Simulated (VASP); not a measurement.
# Ge (P-3m1) in VASP: single point with PBEsol

Aim: the single point of Ge with PBEsol.

Everything below comes from runs of VASP 6.6.1. Logs are shortened: lines on timing, memory, paths and dates and some standing lists are left out, and cuts for length are marked.

## Step 1: The cell of the first run

The structure is trigonal, space group P-3m1 (No. 164). Conventional cell: a = 4.160 Å, b = 4.160 Å, c = 6.615 Å, α = 90.00°, β = 90.00°, γ = 120.00°. Within 5.3 Å of Ge (site symmetry 3m) lie 12 Ge at 4.07 to 4.16 Å.

This isn't the form of Ge at room conditions, which is diamond.

## Step 2: Single point, PBEsol

INCAR

```
SYSTEM = Ge
PREC = Accurate ; ENCUT = 500
EDIFF = 1E-6 ; ISMEAR = 1
SIGMA = 0.15 ; LREAL = .FALSE.
LASPH = .TRUE. ; NELM = 120
ALGO = Normal ; ISIF = 2
LWAVE = .FALSE. ; LCHARG = .FALSE.
GGA = PS ; NBANDS = 21
GGA_COMPAT = .FALSE.
```

KPOINTS

```
Automatic mesh
0
G
  7 7 4
  0 0 0
```

POSCAR

```
Ge
1.0
    4.1600000000      0.0000000000      0.0000000000
   -2.0800000000      3.6026660000      0.0000000000
    0.0000000000      0.0000000000      6.6150000000
Ge
2
Direct
    0.3333333333      0.6666666667      0.2513700000
    0.6666666667      0.3333333333      0.7486300000
```

Potentials or basis: VASP PAW PBE potentials, release 64 (Ge_d).

Launch:

```
> cat potpaw_PBE.64/Ge_d/POTCAR > POTCAR
> mpirun -np 1 vasp_std > vasp.out
```

OUTCAR:

```text
SYSTEM = Ge
   PREC = Accurate
   ENCUT = 500
   EDIFF = 1E-6
   ISMEAR = 1
   LREAL = .FALSE.
   LASPH = .TRUE.
   NELM = 120
   ISIF = 2
   GGA = PS

 ion  position               nearest neighbor table
   1  0.333  0.667  0.251-
   2  0.667  0.333  0.749-

  LATTYP: Found a hexagonal cell.
 ALAT       =     4.1600000000
 C/A-ratio  =     1.5901442308

  Lattice vectors:

 A1 = (   4.1600000000,   0.0000000000,   0.0000000000)
 A2 = (  -2.0800000000,   3.6026660000,   0.0000000000)
 A3 = (   0.0000000000,   0.0000000000,   6.6150000000)

Analysis of symmetry for initial positions (statically):
=====================================================================
 Subroutine PRICEL returns:
 Original cell was already a primitive cell.

 Routine SETGRP: Setting up the symmetry group for a
 hexagonal supercell.

 Subroutine GETGRP returns: Found 12 space group operations
 (whereof 12 operations were pure point group operations)
 out of a pool of 24 trial point group operations.

The static configuration has the point symmetry D_3d.

Analysis of symmetry for dynamics (positions and initial velocities):
=====================================================================
 Subroutine PRICEL returns:
 Original cell was already a primitive cell.

 Routine SETGRP: Setting up the symmetry group for a
 hexagonal supercell.

 Subroutine GETGRP returns: Found 12 space group operations
 (whereof 12 operations were pure point group operations)
 out of a pool of 24 trial point group operations.

The dynamic configuration has the point symmetry D_3d.

 Subroutine INISYM returns: Found 12 space group operations
 (whereof 12 operations are pure point group operations),
 and found     1 'primitive' translations

----------------------------------------------------------------------------------------

                                     Primitive cell

  volume of cell :      99.1396

  direct lattice vectors                    reciprocal lattice vectors
     4.160000000  0.000000000  0.000000000     0.240384615  0.138786110  0.000000000
    -2.080000000  3.602666000  0.000000000     0.000000000  0.277572220  0.000000000
     0.000000000  0.000000000  6.615000000     0.000000000  0.000000000  0.151171580

  length of vectors
     4.160000000  4.160000277  6.615000000     0.277572239  0.277572220  0.151171580

  position of ions in fractional coordinates (direct lattice)
     0.333333333  0.666666667  0.251370000
     0.666666667  0.333333333  0.748630000

  ion indices of the primitive-cell ions
   primitive index   ion index
[... 73 lines left out ...]
   NELM   =    120;   NELMIN=  2; NELMDL= -5     # of ELM steps
   EDIFF  = 0.1E-05   stopping-criterion for ELM
   LREAL  =      F    real-space projection
   EDIFFG = 0.1E-04   stopping-criterion for IOM
   NSW    =      0    number of steps for IOM
   IBRION =     -1    ionic relax: 0-MD 1-quasi-New 2-CG
   NFREE  =      0    steps in history (QN), initial steepest desc. (CG)
   ISIF   =      2    stress and relaxation
   ISYM   =      2    0-nonsym 1-usesym 2-fastsym
   POTIM  = 0.5000    time-step for ionic-motion
   TEBEG  =    0.0;   TEEND  =   0.0 temperature during run
   PSTRESS=    0.0 pullay stress
   NELECT =      28.0000    total number of electrons
   NUPDOWN=      -1.0000    fix difference up-down
   EMIN   =  10.00;   EMAX   =-10.00  energy-range for DOS
   EFERMI =   0.00;   METHOD = LEGACY
   ISMEAR =     1;   SIGMA  =   0.15  broadening in eV -4-tet -1-fermi 0-gaus
   EFERMI_NEDOS =   21; number of points for ismear=-14 and -15
   IALGO  =     38    algorithm
   IMIX   =      4    mixing-type and parameters
     AMIX     =   0.40;   BMIX     =  1.00
     AMIX_MAG =   1.60;   BMIX_MAG =  1.00
  volume/ion in A,a.u.               =      49.57       334.51
  Fermi-wavevector in a.u.,A,eV,Ry     =   1.074101  2.029757 15.696945  1.153693
  Thomas-Fermi vector in A             =   2.209919
   LORBIT       =      0    0 simple, 1 ext, 2 COOP (PROOUT), +10 PAW based schemes
   GGA     = PS    functional components
   LHFCALC =     F    Hartree Fock is set to
   AEXX    =    0.0000 exact exchange contribution
   IVDW    =     0    specifies the selected vdW correction
   LEPSILON=     F    determine dielectric tensor
   LRPA    =     F    only Hartree local field effects (RPA)
 non-spin polarized calculation
 Methfessel and Paxton  Order N= 1 SIGMA  =   0.15
  energy-cutoff  :      500.00
  volume of cell :       99.14
 maximum number of plane-waves:      2544
   NGX = 15   NGY = 15   NGZ = 25

 number of electron      28.0000001 magnetization

 Free energy of the ion-electron system (eV)
  ---------------------------------------------------
  ext. energy  EPLUGINS =         0.00000000
  ---------------------------------------------------
  free energy    TOTEN  =        -5.32175842 eV

  energy without entropy =       -5.32439431  energy(sigma->0) =       -5.32263705

 E-fermi :  -0.0563     XC(G=0):  -7.3743

 val. band max:       -0.0624357242   @ k =   0.1429   0.0000   0.5000
 cond. band min:      -0.0547314211   @ k =   0.2857   0.2857   0.0000
 fundamental gap:      0.0077043031
 Fermi energy:        -0.0562536215

 k-point     1 :       0.0000    0.0000    0.0000
  band No.  band energies     occupation
      1     -25.2907      2.00000
      2     -25.2907      2.00000
      3     -25.2905      2.00000
      4     -25.2905      2.00000
      5     -25.2893      2.00000
      6     -25.2893      2.00000
[... 565 lines left out ...]
     20       5.5870      0.00000
     21       7.0256      0.00000

 [... further k-points ...]

------------------------ aborting loop because EDIFF is reached ----------------------------------------

  FORCE on cell =-STRESS in cart. coord.  units (eV):
  Direction    XX          YY          ZZ          XY          YZ          ZX
  --------------------------------------------------------------------------------------
  -------------------------------------------------------------------------------------
  Total       -5.3446989     -5.3446999     -5.3341190      0.0000000      0.0000000     -0.0000000
  in kB      -86.3747192    -86.3747346    -86.2037388      0.0000000      0.0000000     -0.0000000
  external PRESSURE =     -86.3177309 kB  Pullay stress =       0.0000000 kB

 VOLUME and BASIS-vectors are now :
 -----------------------------------------------------------------------------
  energy-cutoff  :      500.00
  volume of cell :       99.14
      direct lattice vectors                 reciprocal lattice vectors
     4.160000000  0.000000000  0.000000000     0.240384615  0.138786110  0.000000000
    -2.080000000  3.602666000  0.000000000     0.000000000  0.277572220  0.000000000
     0.000000000  0.000000000  6.615000000     0.000000000  0.000000000  0.151171580

 POSITION                                       TOTAL-FORCE (eV/Angst)
 -----------------------------------------------------------------------------------
     -0.00000      2.40178      1.66281         0.000000      0.000000      0.041807
      2.08000      1.20089      4.95219        -0.000000     -0.000000     -0.041807
 -----------------------------------------------------------------------------------
    total drift:                               -0.000000      0.000000     -0.000000

  FREE ENERGIE OF THE ION-ELECTRON SYSTEM (eV)
  ---------------------------------------------------
  free  energy   TOTEN  =        -5.3217584172 eV

  energy  without entropy=       -5.3243943087  energy(sigma->0) =       -5.32263705
```

OSZICAR:

```text
N       E                     dE             d eps       ncg     rms          rms(c)
DAV:   1     0.198331672805E+03    0.19833E+03   -0.14528E+04  1291   0.254E+03
DAV:   2     0.251480021091E+02   -0.17318E+03   -0.16981E+03  1186   0.566E+02
DAV:   3    -0.415189080293E+01   -0.29300E+02   -0.29144E+02  1351   0.148E+02
DAV:   4    -0.532646444212E+01   -0.11746E+01   -0.11739E+01  1316   0.324E+01
DAV:   5    -0.535519792438E+01   -0.28733E-01   -0.28733E-01  1415   0.566E+00    0.922E-01
DAV:   6    -0.532824779337E+01    0.26950E-01   -0.57549E-02  1391   0.245E+00    0.561E-01
DAV:   7    -0.532121194303E+01    0.70359E-02   -0.44053E-02  1366   0.139E+00    0.139E-01
DAV:   8    -0.532159744104E+01   -0.38550E-03   -0.35431E-03  1386   0.955E-01    0.551E-02
DAV:   9    -0.532175745886E+01   -0.16002E-03   -0.15614E-04  1557   0.926E-02    0.939E-03
DAV:  10    -0.532175893060E+01   -0.14717E-05   -0.82183E-06  1387   0.375E-02    0.204E-03
DAV:  11    -0.532175841718E+01    0.51342E-06   -0.29954E-07   933   0.463E-03
   1 F= -.53217584E+01 E0= -.53226370E+01  d E =0.263589E-02
```

stdout:

```text
POSCAR found type information on POSCAR Ge
 POSCAR found :  1 types and       2 ions
 scaLAPACK will be used
 -----------------------------------------------------------------------------
|                                                                             |
|                                                                             |
|     You enforced a specific xc type in the INCAR file but a different       |
|     I HOPE YOU KNOW WHAT YOU ARE DOING!                                     |
|                                                                             |
 -----------------------------------------------------------------------------

 LDA part: xc-table for (Slater+PW92), standard interpolation
 POSCAR, INCAR and KPOINTS ok, starting setup
 FFT: planning ... GRIDC
 FFT: planning ... GRID_SOFT
 FFT: planning ... GRID
 WAVECAR not read
 entering main loop
```

Run time: 54 s. Hardware: 1 thread of Intel Xeon 8481C, shared host; peak memory 0.21 GiB.

Results:

| Item | Value |
| --- | --- |
| Free energy | -5.3218 eV |
| Pressure | -8.6 GPa |
| Largest force | 0.042 eV/Å |
| Band gap on the k mesh | zero (bands 14 and 15 overlap by 2.38 eV) |

Forces on the atoms (eV/Å):
```
Ge   0.000  0.000  0.042
Ge   0.000  0.000 -0.042
```

Caveat: the cell stands under tension; the PAW data sets were made with another functional, which shifts forces and pressure a little.
